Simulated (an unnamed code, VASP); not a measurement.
## One calculation of Cu, two programs

Contents of INCAR:

```
ALGO = Normal
EDIFF = 1E-6
ENCUT = 820
GGA = CA
GGA_COMPAT = False
ISIF = 2
ISMEAR = -1
LASPH = True
LCHARG = True
LELF = True
LREAL = False
LVHAR = True
LWAVE = False
NBANDS = 46
NELM = 120
PREC = Accurate
SIGMA = 0.1
```

File KPOINTS:

```
k-points
0
Gamma
  19 19 5
```

POSCAR

```
Cu
1.0
    2.4544906749      0.0000000000      0.0000000000
   -1.2272453375      2.1256512778      0.0000000000
    0.0000000000      0.0000000000      8.0194406419
Cu
4
Direct
    0.0000000000      1.0000000000      1.0000000000
    1.0000000000      1.0000000000      0.5000000000
    0.3333333333      0.6666666667      0.2500000000
    0.6666666667      0.3333333333      0.7500000000
```

Input for the unnamed code:

```yaml
crystal:
  lattice:
    - [2.4544906749, 0.0, 0.0]
    - [-1.2272453375, 2.1256512778, 0.0]
    - [0.0, 0.0, 8.0194406419]
  atoms:
    - { symbol: Cu, position: [0.0, 1.0, 1.0] }
    - { symbol: Cu, position: [1.0, 1.0, 0.5] }
    - { symbol: Cu, position: [0.3333333333, 0.6666666667, 0.25] }
    - { symbol: Cu, position: [0.6666666667, 0.3333333333, 0.75] }
hamiltonian:
  xc: lda
  pseudopotentials:
    kind: paw
    paw:
      Cu: "pseudopotentials/Cu.paw"
basis:
  ecutwfc: 420
  fft_grid_basis: typed
kpoints:
  mp_grid: { grid: [19, 19, 5], shift: [0, 0, 0] }
magnetization:
  spin_polarized: false
scf:
  occupations: { method: fermi_dirac, width: 0.1 }
output:
  stress: true
```

Alike in both runs: task single point; functional LDA; k mesh 19 × 19 × 5; occupations fermi-dirac, width 0.1 eV; no spin polarisation.

|  | VASP | unnamed code |
| --- | --- | --- |
| version | VASP 6.6.1 | unnamed code |
| potentials or method | VASP PAW LDA potentials, release 64 (Cu_sv_GW) | plane waves (420 eV) with PAW, scalar-relativistic |
| plane-wave cutoff (eV) | 820 | 420 |
| valence electrons in the cell | 76 | 76 |

```tsv
	VASP	unnamed code	unnamed code less VASP
pressure (GPa)	7.4	8.4	+0.99
traceless stress, the component that is largest in VASP (GPa)	0.71	0.71	-0.008
```

The unnamed code warns that its potentials were made for another functional, while VASP's fit it. LDA's correlation is that of Perdew and Zunger in VASP and of Perdew and Wang (1992) in the unnamed code.
